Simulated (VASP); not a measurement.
# TiAl3Ni2 (P-3m1) in VASP: further runs, part 2 of 2

VASP 6.6.1. Earlier steps stand in the parts before.

## 3. Relaxation of shape and atoms at fixed volume, PBE (15.08 Å³/atom)

This run uses another cell than the first one, of 15.08 Å³/atom.

Contents of INCAR:

```
ALGO = Normal ; EDIFF = 1E-7
EDIFFG = -0.01 ; ENCUT = 600
GGA = PE ; GGA_COMPAT = False
IBRION = 2 ; ISIF = 4
ISMEAR = 0 ; LASPH = True
LCHARG = False ; LREAL = False
LWAVE = False ; NELM = 120
NELMIN = 4 ; NSW = 50
PREC = Accurate ; SIGMA = 0.1
```

Contents of KPOINTS:

```
k-points
0
Gamma
  12 12 8
```

Contents of POSCAR:

```
TiAl3Ni2
1.0
    4.3083849647      0.0000000298      0.0000000000
   -2.1541925081      3.7311708138      0.0000000000
    0.0000000000      0.0000000000      5.6295287631
Ti Al Ni
1 3 2
Direct
    0.0000000000      0.0000000000      0.5000000000
    0.3333333333      0.6666666667      0.2558476819
    0.6666666667      0.3333333333      0.7441523181
    0.0000000000      0.0000000000      0.0000000000
    0.3333333333      0.6666666667      0.7498095236
    0.6666666667      0.3333333333      0.2501904764
```

Potentials or basis: VASP PAW PBE potentials, release 64 (Ti_sv, Al, Ni).

The run is started by

```sh
cat potpaw_PBE.64/Ti_sv/POTCAR potpaw_PBE.64/Al/POTCAR potpaw_PBE.64/Ni/POTCAR > POTCAR
mpirun -np 1 vasp_std > vasp.out
```

OUTCAR:

```text
EDIFF = 1E-7
   EDIFFG = -0.01
   ENCUT = 600
   GGA = PE
   IBRION = 2
   ISIF = 4
   ISMEAR = 0
   LASPH = True
   LREAL = False
   NELM = 120
   NELMIN = 4
   NSW = 50
   PREC = Accurate

 ion  position               nearest neighbor table
   1  0.000  0.000  0.500-   4 2.81   4 2.81   2 2.84   3 2.84   2 2.84   3 2.84   3 2.84   2 2.84
                             6 2.86   5 2.86   6 2.86   5 2.86   6 2.86   5 2.86
   2  0.333  0.667  0.256-   6 2.49   6 2.49   6 2.49   5 2.78   1 2.84   1 2.84   1 2.84   5 2.85
                             4 2.87   4 2.87   4 2.87
   3  0.667  0.333  0.744-   5 2.49   5 2.49   5 2.49   6 2.78   1 2.84   1 2.84   1 2.84   6 2.85
                             4 2.87   4 2.87   4 2.87
   4  0.000  0.000  0.000-   1 2.81   1 2.81   6 2.86   5 2.86   5 2.86   6 2.86   6 2.86   5 2.86
                             3 2.87   2 2.87   2 2.87   3 2.87   2 2.87   3 2.87
   5  0.333  0.667  0.750-   3 2.49   3 2.49   3 2.49   2 2.78   2 2.85   1 2.86   1 2.86   1 2.86
                             4 2.86   4 2.86   4 2.86
   6  0.667  0.333  0.250-   2 2.49   2 2.49   2 2.49   3 2.78   3 2.85   1 2.86   1 2.86   1 2.86
                             4 2.86   4 2.86   4 2.86

  LATTYP: Found a hexagonal cell.
 ALAT       =     4.3083849647
 C/A-ratio  =     1.3066447890

  Lattice vectors:

 A1 = (   4.3083849647,   0.0000000298,   0.0000000000)
 A2 = (  -2.1541925081,   3.7311708138,   0.0000000000)
 A3 = (   0.0000000000,   0.0000000000,   5.6295287631)

Analysis of symmetry for initial positions (statically):
=====================================================================
 Subroutine PRICEL returns:
 Original cell was already a primitive cell.

 Routine SETGRP: Setting up the symmetry group for a
 hexagonal supercell.

 Subroutine GETGRP returns: Found 12 space group operations
 (whereof 12 operations were pure point group operations)
 out of a pool of 24 trial point group operations.

The static configuration has the point symmetry D_3d.

Analysis of symmetry for dynamics (positions and initial velocities):
=====================================================================
 Subroutine PRICEL returns:
 Original cell was already a primitive cell.

 Routine SETGRP: Setting up the symmetry group for a
 hexagonal supercell.

 Subroutine GETGRP returns: Found 12 space group operations
 (whereof 12 operations were pure point group operations)
 out of a pool of 24 trial point group operations.

The dynamic configuration has the point symmetry D_3d.

 Subroutine INISYM returns: Found 12 space group operations
 (whereof 12 operations are pure point group operations),
 and found     1 'primitive' translations

----------------------------------------------------------------------------------------

                                     Primitive cell

  volume of cell :      90.4965

  direct lattice vectors                    reciprocal lattice vectors
     4.308384965  0.000000030  0.000000000     0.232105535  0.134006195  0.000000000
    -2.154192508  3.731170814  0.000000000    -0.000000002  0.268012387  0.000000000
     0.000000000  0.000000000  5.629528763     0.000000000  0.000000000  0.177634762

  length of vectors
     4.308384965  4.308384965  5.629528763     0.268012387  0.268012387  0.177634762

[... 49 lines left out ...]
  0.333333  0.000000  0.000000      6.000000
  0.416667  0.000000  0.000000      6.000000
[... 16 lines left out ...]
  0.166667  0.000000  0.125000      6.000000
  0.000000  0.166667  0.125000      6.000000
 [... further k-points ...]
   k-points           NKPTS =    131   k-points in BZ     NKDIM =    131   number of bands    NBANDS=     24
   number of dos      NEDOS =    301   number of ions     NIONS =      6
   total plane-waves  NPLWV =  62208
   dimension x,y,z NGX =    36 NGY =   36 NGZ =   48
   dimension x,y,z NGXF=    72 NGYF=   72 NGZF=   96
   ions per type =               1   3   2
   NGX,Y,Z   is equivalent  to a cutoff of  13.89, 13.89, 14.17 a.u.
   NGXF,Y,Z  is equivalent  to a cutoff of  27.78, 27.78, 28.35 a.u.
 SYSTEM =  unknown system
   PREC   = accura    normal or accurate (medium, high low for compatibility)
   ISTART =      0    job   : 0-new  1-cont  2-samecut
   ICHARG =      2    charge: 1-file 2-atom 10-const
   ISPIN  =      1    spin polarized calculation?
   LNONCOLLINEAR =      F non collinear calculations
   LSORBIT =      F    spin-orbit coupling
   LASPH  =      T    aspherical Exc in radial PAW
   ENCUT  =  600.0 eV  44.10 Ry    6.64 a.u.   8.60  8.60 11.24*2*pi/ulx,y,z
   NELM   =    120;   NELMIN=  4; NELMDL= -5     # of ELM steps
   EDIFF  = 0.1E-06   stopping-criterion for ELM
   LREAL  =      F    real-space projection
   EDIFFG = -.1E-01   stopping-criterion for IOM
   NSW    =     50    number of steps for IOM
   IBRION =      2    ionic relax: 0-MD 1-quasi-New 2-CG
   NFREE  =      1    steps in history (QN), initial steepest desc. (CG)
   ISIF   =      4    stress and relaxation
   ISYM   =      2    0-nonsym 1-usesym 2-fastsym
   POTIM  = 0.5000    time-step for ionic-motion
   TEBEG  =    0.0;   TEEND  =   0.0 temperature during run
   PSTRESS=    0.0 pullay stress
   NELECT =      41.0000    total number of electrons
   NUPDOWN=      -1.0000    fix difference up-down
   EMIN   =  10.00;   EMAX   =-10.00  energy-range for DOS
   EFERMI =   0.00;   METHOD = LEGACY
   ISMEAR =     0;   SIGMA  =   0.10  broadening in eV -4-tet -1-fermi 0-gaus
   EFERMI_NEDOS =   21; number of points for ismear=-14 and -15
   IALGO  =     38    algorithm
   IMIX   =      4    mixing-type and parameters
     AMIX     =   0.40;   BMIX     =  1.00
     AMIX_MAG =   1.60;   BMIX_MAG =  1.00
  volume/ion in A,a.u.               =      15.08       101.78
  Fermi-wavevector in a.u.,A,eV,Ry     =   1.257358  2.376062 21.510113  1.580949
  Thomas-Fermi vector in A             =   2.391021
   LORBIT       =      0    0 simple, 1 ext, 2 COOP (PROOUT), +10 PAW based schemes
   GGA     = PE    functional components
   LHFCALC =     F    Hartree Fock is set to
   AEXX    =    0.0000 exact exchange contribution
   IVDW    =     0    specifies the selected vdW correction
   LEPSILON=     F    determine dielectric tensor
   LRPA    =     F    only Hartree local field effects (RPA)
 conjugate gradient relaxation of ions
 non-spin polarized calculation
 Gauss-broadening in eV      SIGMA  =   0.10
  energy-cutoff  :      600.00
  volume of cell :       90.50
 maximum number of plane-waves:      3046
 NGX is ok and might be reduce to    36

--------------------------------------- Ionic step        1  -------------------------------------------

 number of electron      40.9999988 magnetization

 Free energy of the ion-electron system (eV)
  ---------------------------------------------------
  ext. energy  EPLUGINS =         0.00000000
  ---------------------------------------------------
  free energy    TOTEN  =       -32.78865301 eV

  energy without entropy =      -32.76936207  energy(sigma->0) =      -32.77900754

------------------------ aborting loop because EDIFF is reached ----------------------------------------

  FORCE on cell =-STRESS in cart. coord.  units (eV):
  Direction    XX          YY          ZZ          XY          YZ          ZX
  --------------------------------------------------------------------------------------
  -------------------------------------------------------------------------------------
  Total       -5.9785216     -5.9785216     -5.6624506     -0.0000000      0.0000000      0.0000000
  in kB     -105.8455751   -105.8455751   -100.2497583     -0.0000000      0.0000000      0.0000000
  external PRESSURE =    -103.9803028 kB  Pullay stress =       0.0000000 kB
[... 187 lines left out ...]
--------------------------------------- Ionic step        6  -------------------------------------------

 number of electron      40.9999992 magnetization

 Free energy of the ion-electron system (eV)
  ---------------------------------------------------
  ext. energy  EPLUGINS =         0.00000000
  ---------------------------------------------------
  free energy    TOTEN  =       -32.79057752 eV

  energy without entropy =      -32.77122064  energy(sigma->0) =      -32.78089908

 E-fermi :   7.9816     XC(G=0): -11.1004

 val. band max:        7.9759655320   @ k =   0.2500   0.0000   0.1250
 cond. band min:       7.9825061269   @ k =   0.3333   0.0000   0.1250
 fundamental gap:      0.0065405949
 Fermi energy:         7.9816473542

 k-point     1 :       0.0000    0.0000    0.0000
  band No.  band energies     occupation
      1     -49.1280      2.00000
      2     -25.4181      2.00000
      3     -25.4181      2.00000
      4     -25.3153      2.00000
      5      -1.6293      2.00000
      6       2.3539      2.00000
[... 637 lines left out ...]
     23       9.3017      0.00000
     24       9.6422      0.00000

 [... further k-points ...]
[... 5 lines left out ...]
  --------------------------------------------------------------------------------------
  -------------------------------------------------------------------------------------
  Total       -5.7663907     -5.7663907     -5.7564451     -0.0000000      0.0000000     -0.0000000
  in kB     -102.0899456   -102.0899456   -101.9138644     -0.0000000      0.0000000     -0.0000000
  external PRESSURE =    -102.0312519 kB  Pullay stress =       0.0000000 kB
[... 21 lines left out ...]
  FREE ENERGIE OF THE ION-ELECTRON SYSTEM (eV)
  ---------------------------------------------------
  free  energy   TOTEN  =       -32.7905775170 eV

  energy  without entropy=      -32.7712206367  energy(sigma->0) =      -32.78089908

 reached required accuracy - stopping structural energy minimisation
```

Run time: 41 min. Hardware: 1 thread of Oxide Virtual Turin-like, shared host; peak memory 0.48 GiB.

Results:

```yaml
Free_energy: -32.7906 eV
Energy_gained_by_relaxing: 0.3 meV/atom
Ionic_steps: 6
Pressure_after_relaxing: -10.2 GPa
Largest_force_after_relaxing: 0.004 eV/Å
Band_gap_on_the_k_mesh: zero (an odd number of electrons rules out a gap without spin polarisation)
```

Forces in eV/Å, atoms in the order of the input:
```
Ti   0.000  0.000  0.000
Al   0.000  0.000 -0.003
Al   0.000  0.000  0.003
Al   0.000  0.000  0.000
Ni   0.000  0.000 -0.004
Ni   0.000  0.000  0.004
```

Step by step:
| step | energy change (eV) | largest force (eV/Å) | pressure (GPa) | volume (Å³) |
| --- | --- | --- | --- | --- |
| 1 | 0.0000 | 0.0483 | -10.40 | 90.50 |
| 2 | -0.0007 | 0.0408 | -10.35 | 90.50 |
| 3 | -0.0011 | 0.0319 | -10.29 | 90.50 |
| 4 | -0.0012 | 0.0302 | -10.28 | 90.50 |
| 5 | -0.0015 | 0.0231 | -10.26 | 90.50 |
| 6 | -0.0019 | 0.0039 | -10.20 | 90.50 |

Final structure:
```
CELL_PARAMETERS angstrom
4.30268 0.00000 0.00000
-2.15134 3.72623 0.00000
0.00000 0.00000 5.64446
ATOMIC_POSITIONS crystal
Ti 0.00000 0.00000 0.50000
Al 0.33333 0.66667 0.25885
Al 0.66667 0.33333 0.74115
Al 0.00000 0.00000 0.00000
Ni 0.33333 0.66667 0.74704
Ni 0.66667 0.33333 0.25296
```
